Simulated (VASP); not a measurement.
# MgMo (L11 type) (R-3m) in VASP: further runs, part 2 of 3

VASP 6.6.1. Earlier steps stand in the parts before.

### 4 Electric field gradients, PBEsol (17.24 Å³/atom)

This run uses another cell than the first one, of 17.24 Å³/atom.

INCAR

```
SYSTEM = MgMo
PREC     = Accurate       ! precision mode
ENCUT    = 520            ! plane-wave cutoff, eV
EDIFF    = 1E-8           ! SCF threshold, eV
ISMEAR   = -1             ! smearing method
SIGMA    = 0.03           ! smearing width, eV
LREAL    = .FALSE.        ! projectors in reciprocal space
LASPH    = .TRUE.         ! aspherical terms in the spheres
NELM     = 60             ! most SCF steps
ALGO     = Normal         ! electronic algorithm
ISIF     = 2              ! what is computed and relaxed
LWAVE    = .FALSE.        ! write WAVECAR
LCHARG   = .FALSE.        ! write CHGCAR
GGA      = PS             ! functional
LEFG     = .TRUE.       
NBANDS   = 15             ! bands
```

KPOINTS

```
regular mesh
0
G
  13 13 13
  0 0 0
```

POSCAR

```
MgMo
1.0
    1.4217923006     -0.8208721674      4.9245125883
    0.0000000000      1.6417443350      4.9245125883
   -1.4217923006     -0.8208721674      4.9245125883
Mg Mo
1 1
Direct
    0.0000000000      0.0000000000      0.0000000000
    0.5000000000      0.5000000000      0.5000000000
```

Potentials or basis: VASP PAW PBE potentials, release 64 (Mg, Mo_sv).

Started as:

```console
> cat potpaw_PBE.64/Mg/POTCAR potpaw_PBE.64/Mo_sv/POTCAR > POTCAR
> mpirun -np 1 vasp_std > vasp.out
```

OUTCAR:

```text
SYSTEM = MgMo
   PREC = Accurate
   ENCUT = 520
   EDIFF = 1E-8
   ISMEAR = -1
   LREAL = .FALSE.
   LASPH = .TRUE.
   NELM = 60
   ISIF = 2
   GGA = PS

 ion  position               nearest neighbor table
   1  0.000  0.000  0.000-   2 2.96   2 2.96   2 2.96   2 2.96   2 2.96   2 2.96
   2  0.500  0.500  0.500-   1 2.96   1 2.96   1 2.96   1 2.96   1 2.96   1 2.96

  LATTYP: Found a trigonal (rhomboedric) cell.
 ALAT       =     5.1909679920
 COS(alpha) =     0.8499604994

  Lattice vectors:

 A1 = (   1.4217923006,  -0.8208721674,   4.9245125883)
 A2 = (   0.0000000000,   1.6417443350,   4.9245125883)
 A3 = (  -1.4217923006,  -0.8208721674,   4.9245125883)

Analysis of symmetry for initial positions (statically):
=====================================================================
 Subroutine PRICEL returns:
 Original cell was already a primitive cell.

 Routine SETGRP: Setting up the symmetry group for a
 trigonal (rhombohedral) supercell.

 Subroutine GETGRP returns: Found 12 space group operations
 (whereof 12 operations were pure point group operations)
 out of a pool of 12 trial point group operations.

The static configuration has the point symmetry D_3d.

Analysis of symmetry for dynamics (positions and initial velocities):
=====================================================================
 Subroutine PRICEL returns:
 Original cell was already a primitive cell.

 Routine SETGRP: Setting up the symmetry group for a
 trigonal (rhombohedral) supercell.

 Subroutine GETGRP returns: Found 12 space group operations
 (whereof 12 operations were pure point group operations)
 out of a pool of 12 trial point group operations.

[... 167 lines left out ...]
     12      10.9390      0.00000
     13      20.9769      0.00000
     14      21.9799      0.00000
[... 401 lines left out ...]
      2     -27.7464      2.00000
      3     -27.4916      2.00000
      4     -27.2656      2.00000
      5       3.6292      2.00000
      6       4.5439      2.00000
      7       5.4862      2.00000
      8       6.8738      1.99992
      9       7.4809      0.00009
     10       9.5561      0.00000
     11      11.4054      0.00000
     12      12.2387      0.00000
     13      15.0714      0.00000
     14      16.5804      0.00000
     15      18.2502      0.00000

 [... further k-points ...]
[... 5 lines left out ...]
  --------------------------------------------------------------------------------------
  -------------------------------------------------------------------------------------
  Total       -0.7769558     -0.7769558     -0.6536748      0.0000000     -0.0000000      0.0000000
  in kB      -36.0977954    -36.0977954    -30.3700959      0.0000000     -0.0000000      0.0000000
  external PRESSURE =     -34.1885623 kB  Pullay stress =       0.0000000 kB

 VOLUME and BASIS-vectors are now :
 -----------------------------------------------------------------------------
  energy-cutoff  :      520.00
  volume of cell :       34.48
      direct lattice vectors                 reciprocal lattice vectors
     1.421792301 -0.820872167  4.924512588     0.351668805 -0.203036080  0.067688594
     0.000000000  1.641744335  4.924512588     0.000000000  0.406072159  0.067688594
    -1.421792301 -0.820872167  4.924512588    -0.351668805 -0.203036080  0.067688594

 POSITION                                       TOTAL-FORCE (eV/Angst)
 -----------------------------------------------------------------------------------
      0.00000      0.00000      0.00000        -0.000000      0.000000     -0.000000
      0.00000      0.00000      7.38677         0.000000     -0.000000      0.000000
 -----------------------------------------------------------------------------------
    total drift:                                0.000000      0.000000      0.000000

  FREE ENERGIE OF THE ION-ELECTRON SYSTEM (eV)
  ---------------------------------------------------
  free  energy   TOTEN  =       -12.5109286306 eV

  energy  without entropy=      -12.5042845714  energy(sigma->0) =      -12.50760660

 Electric field gradients (V/A^2)
---------------------------------------------------------------------
 ion       V_xx      V_yy      V_zz      V_xy      V_xz      V_yz
---------------------------------------------------------------------
   1       6.252     6.252   -12.503     0.000     0.000    -0.000
   2     -59.482   -59.482   118.963     0.000    -0.000    -0.000
---------------------------------------------------------------------

 Electric field gradients after diagonalization (V/A^2)
 (convention: |V_zz| > |V_xx| > |V_yy|)
----------------------------------------------------------------------
 ion       V_xx      V_yy      V_zz     asymmetry (V_yy - V_xx)/ V_zz
----------------------------------------------------------------------
   1       6.252     6.252   -12.503       0.000
   2     -59.482   -59.482   118.963       0.000
----------------------------------------------------------------------

           NMR quadrupolar parameters

 Cq : quadrupolar parameter    Cq=e*Q*V_zz/h
 eta: asymmetry parameters     (V_yy - V_xx)/ V_zz
 Q  : nuclear electric quadrupole moment in mb (millibarn)
----------------------------------------------------------------------
 ion       Cq(MHz)       eta       Q (mb)
----------------------------------------------------------------------
   1      -0.030       0.000       1.000
   2       0.288       0.000       1.000
----------------------------------------------------------------------
```

OSZICAR:

```text
N       E                     dE             d eps       ncg     rms          rms(c)
DAV:   1     0.113701145093E+03    0.11370E+03   -0.95612E+03  7466   0.994E+02
DAV:   2    -0.114639573644E+02   -0.12517E+03   -0.12030E+03  8330   0.285E+02
DAV:   3    -0.132484509686E+02   -0.17845E+01   -0.17721E+01  8337   0.345E+01
DAV:   4    -0.132554416745E+02   -0.69907E-02   -0.69904E-02  8330   0.243E+00
DAV:   5    -0.132555059693E+02   -0.64295E-04   -0.64294E-04  8561   0.215E-01    0.107E+01
DAV:   6    -0.126460929238E+02    0.60941E+00   -0.13084E+00  7133   0.108E+01    0.230E+00
DAV:   7    -0.125381267700E+02    0.10797E+00   -0.71783E-02  7511   0.206E+00    0.134E+00
DAV:   8    -0.125134491336E+02    0.24678E-01   -0.42632E-02  8568   0.172E+00    0.592E-01
DAV:   9    -0.125110042141E+02    0.24449E-02   -0.18272E-03  8011   0.444E-01    0.135E-01
DAV:  10    -0.125109384943E+02    0.65720E-04   -0.11058E-04  8423   0.909E-02    0.434E-02
DAV:  11    -0.125109303788E+02    0.81155E-05   -0.24152E-05  8533   0.461E-02    0.100E-02
DAV:  12    -0.125109289158E+02    0.14630E-05   -0.19810E-06  8148   0.119E-02    0.352E-03
DAV:  13    -0.125109286420E+02    0.27381E-06   -0.15861E-07  8344   0.337E-03    0.580E-04
DAV:  14    -0.125109286251E+02    0.16855E-07   -0.13476E-08  6782   0.109E-03    0.237E-04
DAV:  15    -0.125109286306E+02   -0.55179E-08   -0.23161E-09  3997   0.520E-04
   1 F= -.12510929E+02 E0= -.12507607E+02  d E =-.664406E-02
```

It took 3.9 min on 1 thread of Intel Xeon Platinum 8259CL at 2.50GHz (Skylake/Cascade Lake), shared host; peak memory 0.33 GiB.

What came out:

| Property | Result |
| --- | --- |
| Free energy | -12.5109 eV |
| Pressure | -3.4 GPa |
| Band gap on the k mesh | zero (bands 8 and 9 overlap by 1.57 eV) |
| Largest electric field gradient by atom | Mg -12.5; Mo +119.0 V/Å² |

Stress tensor (GPa, compression positive):
```
-3.61  0.00  0.00
 0.00 -3.61  0.00
 0.00  0.00 -3.04
```

Levels at points of the mesh, in eV from the Fermi level:
| k point | band 4 | band 5 | band 6 | band 7 | band 8 | band 9 | band 10 | band 11 | band 12 | band 13 |
| --- | --- | --- | --- | --- | --- | --- | --- | --- | --- | --- |
| (0.00, 0.00, 0.00) | -34.14 | -7.28 | -3.60 | -0.83 | -0.18 | -0.18 | 2.11 | 2.11 | 3.76 | 13.80 |

Electric field gradients, principal values (V/Å²):
```
atom    least   middle  greatest (by size)
1 Mg    6.252    6.252             -12.503
2 Mo  -59.482  -59.482             118.963
```

Caveat: the cell stands under tension; without QUAD_EFG the Cq values of the log hold for a quadrupole moment of 1 mb, not for the nuclei; the PAW data sets were made with another functional, which shifts forces and pressure a little.

### 5 Electric field gradients, PBEsol (17.74 Å³/atom)

This run uses another cell than the first one, of 17.74 Å³/atom.

INCAR

```
PREC     = Accurate       # precision mode
ENCUT    = 520            # plane-wave cutoff, eV
EDIFF    = 1E-8           # SCF threshold, eV
ISMEAR   = -1             # smearing method
SIGMA    = 0.03           # smearing width, eV
LREAL    = F              # projectors in reciprocal space
LASPH    = T              # aspherical terms in the spheres
NELM     = 100            # most SCF steps
ALGO     = Normal         # electronic algorithm
ISIF     = 2              # what is computed and relaxed
LWAVE    = F              # write WAVECAR
LCHARG   = F              # write CHGCAR
GGA      = PS             # functional
LEFG     = T            
NBANDS   = 15             # bands
```

KPOINTS

```
Automatic mesh
0
Gamma
  13 13 13
```

POSCAR

```
MgMo
1.0
    1.4354642191     -0.8287656533      4.9718665758
    0.0000000000      1.6575313066      4.9718665758
   -1.4354642191     -0.8287656533      4.9718665758
Mg Mo
1 1
Direct
    0.0000000000      0.0000000000      0.0000000000
    0.5000000000      0.5000000000      0.5000000000
```

Potentials or basis: VASP PAW PBE potentials, release 64 (Mg, Mo_sv).

Started as:

```console
> cat potpaw_PBE.64/Mg/POTCAR potpaw_PBE.64/Mo_sv/POTCAR > POTCAR
> mpirun -np 1 vasp_std > vasp.out
```

OUTCAR:

```text
PREC = Accurate
   ENCUT = 520
   EDIFF = 1E-8
   ISMEAR = -1
   LREAL = F
   LASPH = T
   NELM = 100
   ISIF = 2
   GGA = PS

 ion  position               nearest neighbor table
   1  0.000  0.000  0.000-   2 2.99   2 2.99   2 2.99   2 2.99   2 2.99   2 2.99
   2  0.500  0.500  0.500-   1 2.99   1 2.99   1 2.99   1 2.99   1 2.99   1 2.99

  LATTYP: Found a trigonal (rhomboedric) cell.
 ALAT       =     5.2408842078
 COS(alpha) =     0.8499604994

  Lattice vectors:

 A1 = (   1.4354642191,  -0.8287656533,   4.9718665758)
 A2 = (   0.0000000000,   1.6575313066,   4.9718665758)
 A3 = (  -1.4354642191,  -0.8287656533,   4.9718665758)

Analysis of symmetry for initial positions (statically):
=====================================================================
 Subroutine PRICEL returns:
 Original cell was already a primitive cell.

 Routine SETGRP: Setting up the symmetry group for a
 trigonal (rhombohedral) supercell.
[... 620 lines left out ...]
  volume of cell :       35.49
      direct lattice vectors                 reciprocal lattice vectors
     1.435464219 -0.828765653  4.971866576     0.348319375 -0.201102285  0.067043902
     0.000000000  1.657531307  4.971866576     0.000000000  0.402204570  0.067043902
    -1.435464219 -0.828765653  4.971866576    -0.348319375 -0.201102285  0.067043902

 POSITION                                       TOTAL-FORCE (eV/Angst)
 -----------------------------------------------------------------------------------
      0.00000      0.00000      0.00000         0.000000      0.000000      0.000000
      0.00000      0.00000      7.45780        -0.000000      0.000000     -0.000000
 -----------------------------------------------------------------------------------
    total drift:                                0.000000      0.000000      0.000000

  FREE ENERGIE OF THE ION-ELECTRON SYSTEM (eV)
  ---------------------------------------------------
  free  energy   TOTEN  =       -12.4796127758 eV

  energy  without entropy=      -12.4730731794  energy(sigma->0) =      -12.47634298

 Electric field gradients (V/A^2)
---------------------------------------------------------------------
 ion       V_xx      V_yy      V_zz      V_xy      V_xz      V_yz
---------------------------------------------------------------------
   1       6.052     6.052   -12.105    -0.000     0.000    -0.000
   2     -59.473   -59.473   118.947    -0.000     0.000    -0.000
---------------------------------------------------------------------

 Electric field gradients after diagonalization (V/A^2)
 (convention: |V_zz| > |V_xx| > |V_yy|)
----------------------------------------------------------------------
 ion       V_xx      V_yy      V_zz     asymmetry (V_yy - V_xx)/ V_zz
----------------------------------------------------------------------
   1       6.052     6.052   -12.105       0.000
   2     -59.473   -59.473   118.947       0.000
----------------------------------------------------------------------

           NMR quadrupolar parameters

 Cq : quadrupolar parameter    Cq=e*Q*V_zz/h
 eta: asymmetry parameters     (V_yy - V_xx)/ V_zz
 Q  : nuclear electric quadrupole moment in mb (millibarn)
----------------------------------------------------------------------
 ion       Cq(MHz)       eta       Q (mb)
----------------------------------------------------------------------
   1      -0.029       0.000       1.000
   2       0.288       0.000       1.000
----------------------------------------------------------------------
```

OSZICAR:

```text
N       E                     dE             d eps       ncg     rms          rms(c)
DAV:   1     0.113107973400E+03    0.11311E+03   -0.95952E+03  7514   0.990E+02
DAV:   2    -0.114457047187E+02   -0.12455E+03   -0.11979E+03  8365   0.285E+02
DAV:   3    -0.132384529257E+02   -0.17927E+01   -0.17734E+01  8414   0.345E+01
DAV:   4    -0.132455675728E+02   -0.71146E-02   -0.71115E-02  8337   0.245E+00
DAV:   5    -0.132456316324E+02   -0.64060E-04   -0.64059E-04  8456   0.216E-01    0.101E+01
DAV:   6    -0.126174437744E+02    0.62819E+00   -0.13842E+00  7140   0.110E+01    0.218E+00
DAV:   7    -0.125084453233E+02    0.10900E+00   -0.71336E-02  7441   0.207E+00    0.133E+00
DAV:   8    -0.124822921280E+02    0.26153E-01   -0.45847E-02  8561   0.177E+00    0.616E-01
DAV:   9    -0.124797159306E+02    0.25762E-02   -0.20632E-03  7887   0.468E-01    0.145E-01
DAV:  10    -0.124796226004E+02    0.93330E-04   -0.15536E-04  8064   0.106E-01    0.424E-02
DAV:  11    -0.124796147634E+02    0.78370E-05   -0.26094E-05  8715   0.473E-02    0.102E-02
DAV:  12    -0.124796130384E+02    0.17250E-05   -0.24140E-06  8008   0.130E-02    0.332E-03
DAV:  13    -0.124796127893E+02    0.24913E-06   -0.15005E-07  8309   0.327E-03    0.601E-04
DAV:  14    -0.124796127713E+02    0.18029E-07   -0.14502E-08  7135   0.113E-03    0.249E-04
DAV:  15    -0.124796127758E+02   -0.45393E-08   -0.25281E-09  4109   0.538E-04
   1 F= -.12479613E+02 E0= -.12476343E+02  d E =-.653960E-02
```

stdout:

```text
POSCAR found type information on POSCAR MgMo
 POSCAR found :  2 types and       2 ions
 scaLAPACK will be used
 -----------------------------------------------------------------------------
|                                                                             |
|                                                                             |
|     You enforced a specific xc type in the INCAR file but a different       |
|     I HOPE YOU KNOW WHAT YOU ARE DOING!                                     |
|                                                                             |
 -----------------------------------------------------------------------------

 LDA part: xc-table for (Slater+PW92), standard interpolation
 POSCAR, INCAR and KPOINTS ok, starting setup
 FFT: planning ... GRIDC
 FFT: planning ... GRID_SOFT
 FFT: planning ... GRID
 WAVECAR not read
 entering main loop
ion   1

ion   2
```

It took 4 min on 1 thread of Intel Xeon Platinum 8259CL at 2.50GHz (Skylake/Cascade Lake), shared host; peak memory 0.34 GiB.

What came out:

| Quantity | Value |
| --- | --- |
| Free energy | -12.4796 eV |
| Pressure | -6.6 GPa |
| Band gap on the k mesh | zero (bands 8 and 9 overlap by 1.51 eV) |
| Largest electric field gradient by atom | Mg -12.1; Mo +118.9 V/Å² |

Stress tensor (GPa, compression positive):
```
-6.97  0.00  0.00
 0.00 -6.97  0.00
 0.00  0.00 -5.80
```

Levels at points of the mesh, in eV from the Fermi level:
```tsv
k point	band 6	band 7	band 8	band 9	band 10	band 11
(0.00, 0.00, 0.00)	-3.51	-0.82	-0.17	-0.17	2.02	2.02
```

Electric field gradients, principal values (V/Å²):
| atom | least | middle | greatest (by size) |
| --- | --- | --- | --- |
| 1 Mg | 6.052 | 6.052 | -12.105 |
| 2 Mo | -59.473 | -59.473 | 118.947 |

Caveat: the cell stands under tension; without QUAD_EFG the Cq values of the log hold for a quadrupole moment of 1 mb, not for the nuclei; the PAW data sets were made with another functional, which shifts forces and pressure a little.

(Continued in part 3 of 3.)
